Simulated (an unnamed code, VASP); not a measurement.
# HfNiO4: VASP beside the unnamed code

```
CELL_PARAMETERS angstrom
3.55219 0.00000 0.00000
-1.77610 3.07629 0.00000
0.00000 0.00000 5.40165
ATOMIC_POSITIONS crystal
Hf 0.00000 0.00000 0.50000
Ni 0.00000 0.00000 0.00000
O 0.33333 0.66667 0.26420
O 0.66667 0.33333 0.26420
O 0.66667 0.33333 0.73580
O 0.33333 0.66667 0.73580
```

Alike in both runs: functional PBE; k mesh 6 × 6 × 4; occupations gaussian, width 0.1 eV; collinear spin.

The unnamed code relaxed the structure, and its values are those at the end. VASP's run is a single point on that final structure, the one shown.

|  | VASP | unnamed code |
| --- | --- | --- |
| version | VASP 6.6.1 | unnamed code |
| potentials or method | VASP PAW PBE potentials, release 64 (Hf_pv, Ni, O) | scalar-relativistic, plane waves, PAW |
| plane-wave cutoff (eV) | 520 | 420 |
| valence electrons in the cell | 44 | 68 |

|  | VASP | unnamed code | unnamed code less VASP |
| --- | --- | --- | --- |
| gap on the k mesh at the Fermi level (eV) | none | none | - |
| pressure (GPa) | -1.7 | 0.0 | +1.73 |
| rms of the force components (eV/Å) | 0.038 | 0.001 | -0.0368 |
| net moment per atom (μB) | 0.29 | 0.29 | +0.002 |
| size of the moment on the site where the two differ most (μB) | 1.15 | 1.17 | +0.025 |

Site moments also hang on the region over which each program counts them. A gap of «none» marks a metal or a gap that the smearing closes. VASP's potentials hold 44 valence electrons a cell and the unnamed code's 68, so a difference there can come from the potentials and not from the codes.

Spin-orbit coupling is off throughout.

How long it took:

- unnamed code: 123 s of wall time on 1 thread of an Intel Xeon 6975P-C (Granite Rapids), started by `dft run input.yaml --threads 1 --pin off --max-ram 2560MiB --backend cpu --events-out ev --progress --plain --runs-dir out`.

Each run was timed once on a host shared with other jobs, which can slow it. The unnamed code's time covers its whole relaxation, of 16 steps. The unnamed code was a development build.
